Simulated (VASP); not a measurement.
# InRu3 (R-3c) in VASP: further runs, part 2 of 2

VASP 6.6.1. Earlier steps stand in the parts before.

## 3. Single point, PBE

This run uses another cell than the first one, of 19.66 Å³/atom.

INCAR reads:

```
SYSTEM = InRu3
ALGO     = Fast           ! electronic algorithm
EDIFF    = 1E-7           ! SCF threshold, eV
ENCUT    = 520            ! plane-wave cutoff, eV
GGA      = PE             ! functional
ISIF     = 2              ! what is computed and relaxed
ISMEAR   = 0              ! smearing method
LASPH    = .True.         ! aspherical terms in the spheres
LCHARG   = .False.        ! write CHGCAR
LREAL    = .False.        ! projectors in reciprocal space
LWAVE    = .False.        ! write WAVECAR
NBANDS   = 65             ! bands
NELM     = 80             ! most SCF steps
PREC     = Accurate       ! precision mode
SIGMA    = 0.1            ! smearing width, eV
```

KPOINTS reads:

```
k-points
0
Gamma
  3 3 3
  0 0 0
```

POSCAR reads:

```
InRu3
1.0
    3.3352251000      1.9255931100      4.0816825200
   -3.3352251000      1.9255931100      4.0816825200
    0.0000000000     -3.8511862200      4.0816825200
In Ru
2 6
Direct
    0.0000000000      0.0000000000      0.0000000000
    0.5000000000      0.5000000000      0.5000000000
    0.6515759800      0.8484240200      0.2500000000
    0.2500000000      0.6515759800      0.8484240200
    0.8484240200      0.2500000000      0.6515759800
    0.3484240200      0.1515759800      0.7500000000
    0.7500000000      0.3484240200      0.1515759800
    0.1515759800      0.7500000000      0.3484240200
```

Potentials or basis: VASP PAW PBE potentials, release 64 (In_d, Ru_pv).

Run with:

```
$ cat potpaw_PBE.64/In_d/POTCAR potpaw_PBE.64/Ru_pv/POTCAR > POTCAR
$ mpirun -np 1 vasp_std > vasp.out
```

OUTCAR:

```text
SYSTEM = InRu3
   EDIFF = 1E-7
   ENCUT = 520
   GGA = PE
   ISIF = 2
   ISMEAR = 0
   LASPH = .True.
   LREAL = .False.
   NELM = 80
   PREC = Accurate

 ion  position               nearest neighbor table
   1  0.000  0.000  0.000-   4 2.28   7 2.28   5 2.28   8 2.28   3 2.28   6 2.28
   2  0.500  0.500  0.500-   5 2.28   8 2.28   7 2.28   4 2.28   3 2.28   6 2.28
   3  0.652  0.848  0.250-   1 2.28   2 2.28   8 2.88   7 2.88   7 2.88   8 2.88
   4  0.250  0.652  0.848-   1 2.28   2 2.28   6 2.88   6 2.88   8 2.88   8 2.88
   5  0.848  0.250  0.652-   2 2.28   1 2.28   6 2.88   6 2.88   7 2.88   7 2.88
   6  0.348  0.152  0.750-   1 2.28   2 2.28   4 2.88   5 2.88   4 2.88   5 2.88
   7  0.750  0.348  0.152-   1 2.28   2 2.28   3 2.88   3 2.88   5 2.88   5 2.88
   8  0.152  0.750  0.348-   2 2.28   1 2.28   3 2.88   3 2.88   4 2.88   4 2.88

  LATTYP: Found a trigonal (rhomboedric) cell.
 ALAT       =     5.6117526217
 COS(alpha) =     0.2935470216

  Lattice vectors:

 A1 = (   3.3352251000,   1.9255931100,   4.0816825200)
 A2 = (  -3.3352251000,   1.9255931100,   4.0816825200)
 A3 = (   0.0000000000,  -3.8511862200,   4.0816825200)

Analysis of symmetry for initial positions (statically):
=====================================================================
 Subroutine PRICEL returns:
 Original cell was already a primitive cell.

 Routine SETGRP: Setting up the symmetry group for a
 trigonal (rhombohedral) supercell.

 Subroutine GETGRP returns: Found 12 space group operations
 (whereof  6 operations were pure point group operations)
 out of a pool of 12 trial point group operations.

The static configuration has the point symmetry S_6 .
 The point group associated with its full space group is D_3d.

Analysis of symmetry for dynamics (positions and initial velocities):
=====================================================================
 Subroutine PRICEL returns:
 Original cell was already a primitive cell.

 Routine SETGRP: Setting up the symmetry group for a
 trigonal (rhombohedral) supercell.

 Subroutine GETGRP returns: Found 12 space group operations
 (whereof  6 operations were pure point group operations)
 out of a pool of 12 trial point group operations.

The dynamic configuration has the point symmetry S_6 .
 The point group associated with its full space group is D_3d.

 Subroutine INISYM returns: Found 12 space group operations
 (whereof  6 operations are pure point group operations),
 and found     1 'primitive' translations

----------------------------------------------------------------------------------------

                                     Primitive cell

  volume of cell :     157.2824

  direct lattice vectors                    reciprocal lattice vectors
     3.335225100  1.925593110  4.081682520     0.149914919  0.086553419  0.081665669
    -3.335225100  1.925593110  4.081682520    -0.149914919  0.086553419  0.081665669
     0.000000000 -3.851186220  4.081682520     0.000000000 -0.173106837  0.081665669

  length of vectors
     5.611752622  5.611752622  5.611752622     0.191403392  0.191403392  0.191403392

  position of ions in fractional coordinates (direct lattice)
     0.000000000  0.000000000  0.000000000
     0.500000000  0.500000000  0.500000000
     0.651575980  0.848424020  0.250000000
[... 49 lines left out ...]
  0.333333  0.333333  0.333333      2.000000
 -0.333333  0.333333  0.333333      6.000000
   k-points           NKPTS =      6   k-points in BZ     NKDIM =      6   number of bands    NBANDS=     65
   number of dos      NEDOS =    301   number of ions     NIONS =      8
   total plane-waves  NPLWV =  74088
   dimension x,y,z NGX =    42 NGY =   42 NGZ =   42
   dimension x,y,z NGXF=    84 NGYF=   84 NGZF=   84
   ions per type =               2   6
   NGX,Y,Z   is equivalent  to a cutoff of  12.44, 12.44, 12.44 a.u.
   NGXF,Y,Z  is equivalent  to a cutoff of  24.88, 24.88, 24.88 a.u.
 SYSTEM =  InRu3
   PREC   = accura    normal or accurate (medium, high low for compatibility)
   ISTART =      0    job   : 0-new  1-cont  2-samecut
   ICHARG =      2    charge: 1-file 2-atom 10-const
   ISPIN  =      1    spin polarized calculation?
   LNONCOLLINEAR =      F non collinear calculations
   LSORBIT =      F    spin-orbit coupling
   LASPH  =      T    aspherical Exc in radial PAW
   ENCUT  =  520.0 eV  38.22 Ry    6.18 a.u.  10.43 10.43 10.43*2*pi/ulx,y,z
   NELM   =     80;   NELMIN=  2; NELMDL= -5     # of ELM steps
   EDIFF  = 0.1E-06   stopping-criterion for ELM
   LREAL  =      F    real-space projection
   EDIFFG = 0.1E-05   stopping-criterion for IOM
   NSW    =      0    number of steps for IOM
   IBRION =     -1    ionic relax: 0-MD 1-quasi-New 2-CG
   NFREE  =      0    steps in history (QN), initial steepest desc. (CG)
   ISIF   =      2    stress and relaxation
   ISYM   =      2    0-nonsym 1-usesym 2-fastsym
   POTIM  = 0.5000    time-step for ionic-motion
   TEBEG  =    0.0;   TEEND  =   0.0 temperature during run
   PSTRESS=    0.0 pullay stress
   NELECT =     110.0000    total number of electrons
   NUPDOWN=      -1.0000    fix difference up-down
   EMIN   =  10.00;   EMAX   =-10.00  energy-range for DOS
   EFERMI =   0.00;   METHOD = LEGACY
   ISMEAR =     0;   SIGMA  =   0.10  broadening in eV -4-tet -1-fermi 0-gaus
   EFERMI_NEDOS =   21; number of points for ismear=-14 and -15
   IALGO  =     68    algorithm
   IMIX   =      4    mixing-type and parameters
     AMIX     =   0.40;   BMIX     =  1.00
     AMIX_MAG =   1.60;   BMIX_MAG =  1.00
  volume/ion in A,a.u.               =      19.66       132.67
  Fermi-wavevector in a.u.,A,eV,Ry     =   1.453156  2.746067 28.730924  2.111663
  Thomas-Fermi vector in A             =   2.570455
   LORBIT       =      0    0 simple, 1 ext, 2 COOP (PROOUT), +10 PAW based schemes
   GGA     = PE    functional components
   LHFCALC =     F    Hartree Fock is set to
   AEXX    =    0.0000 exact exchange contribution
   IVDW    =     0    specifies the selected vdW correction
   LEPSILON=     F    determine dielectric tensor
   LRPA    =     F    only Hartree local field effects (RPA)
 non-spin polarized calculation
 RMM-DIIS sequential band-by-band and
 Gauss-broadening in eV      SIGMA  =   0.10
  energy-cutoff  :      520.00
  volume of cell :      157.28
 maximum number of plane-waves:      4248
 NGX is ok and might be reduce to    42

 number of electron     110.0000014 magnetization

 Free energy of the ion-electron system (eV)
  ---------------------------------------------------
  ext. energy  EPLUGINS =         0.00000000
  ---------------------------------------------------
  free energy    TOTEN  =       -35.62282315 eV

  energy without entropy =      -35.53009241  energy(sigma->0) =      -35.57645778

 E-fermi :   7.6353     XC(G=0): -11.4321

 val. band max:        7.6318659799   @ k =  -0.3333   0.3333   0.3333
 cond. band min:       7.6475316626   @ k =   0.3333   0.3333   0.3333
 fundamental gap:      0.0156656827
 Fermi energy:         7.6352853635

 k-point     1 :       0.0000    0.0000    0.0000
  band No.  band energies     occupation
      1     -34.9400      2.00000
      2     -34.8335      2.00000
      3     -34.8335      2.00000
      4     -34.7247      2.00000
      5     -34.7247      2.00000
      6     -34.6070      2.00000
[... 397 lines left out ...]
     64      10.3541      0.00000
     65      11.2253      0.00000

------------------------ aborting loop because EDIFF is reached ----------------------------------------

  FORCE on cell =-STRESS in cart. coord.  units (eV):
  Direction    XX          YY          ZZ          XY          YZ          ZX
  --------------------------------------------------------------------------------------
  -------------------------------------------------------------------------------------
  Total       46.4431421     46.4431421     10.2947580      0.0000000      0.0000000      0.0000000
  in kB      473.0990003    473.0990007    104.8688682      0.0000000      0.0000000      0.0000000
  external PRESSURE =     350.3556230 kB  Pullay stress =       0.0000000 kB

 VOLUME and BASIS-vectors are now :
 -----------------------------------------------------------------------------
  energy-cutoff  :      520.00
  volume of cell :      157.28
      direct lattice vectors                 reciprocal lattice vectors
     3.335225100  1.925593110  4.081682520     0.149914919  0.086553419  0.081665669
    -3.335225100  1.925593110  4.081682520    -0.149914919  0.086553419  0.081665669
     0.000000000 -3.851186220  4.081682520     0.000000000 -0.173106837  0.081665669

 POSITION                                       TOTAL-FORCE (eV/Angst)
 -----------------------------------------------------------------------------------
      0.00000      0.00000      0.00000        -0.000000     -0.000000      0.000000
      0.00000      0.00000      6.12252        -0.000000     -0.000000      0.000000
     -0.65653      1.92559      7.14294        -3.802722     -0.000000     -0.000000
     -1.33935     -1.53137      7.14294         1.901361     -3.293254      0.000000
      1.99588     -0.39422      7.14294         1.901361      3.293254      0.000000
      0.65653     -1.92559      5.10210         3.802722     -0.000000     -0.000000
      1.33935      1.53137      5.10210        -1.901361      3.293254      0.000000
     -1.99588      0.39422      5.10210        -1.901361     -3.293254      0.000000
 -----------------------------------------------------------------------------------
    total drift:                               -0.000000      0.000000     -0.000000

  FREE ENERGIE OF THE ION-ELECTRON SYSTEM (eV)
  ---------------------------------------------------
  free  energy   TOTEN  =       -35.6228231537 eV

  energy  without entropy=      -35.5300924090  energy(sigma->0) =      -35.57645778
```

It took 1.8 min on 1 thread of Oxide Virtual Turin-like, shared host; peak memory 0.24 GiB.

Results:

| Item | Value |
| --- | --- |
| Free energy | -35.6228 eV |
| Pressure | 35.0 GPa |
| Largest force | 3.803 eV/Å |
| Band gap on the k mesh | zero (bands 55 and 56 overlap by 0.15 eV) |

Forces in eV/Å, atoms in the order of the input:
```
In   0.000  0.000  0.000
In   0.000  0.000  0.000
Ru  -3.803  0.000  0.000
Ru   1.901 -3.293  0.000
Ru   1.901  3.293  0.000
Ru   3.803  0.000  0.000
Ru  -1.901  3.293  0.000
Ru  -1.901 -3.293  0.000
```

Stress tensor (GPa, compression positive):
```
47.31  0.00  0.00
 0.00 47.31  0.00
 0.00  0.00 10.49
```

Caveat: the k points lie up to 0.40 Å⁻¹ apart; spin-orbit coupling is left out, which moves the levels of the heavy elements; forces of over 1 eV/Å act on the atoms, so gaps and moduli don't describe the material at rest.
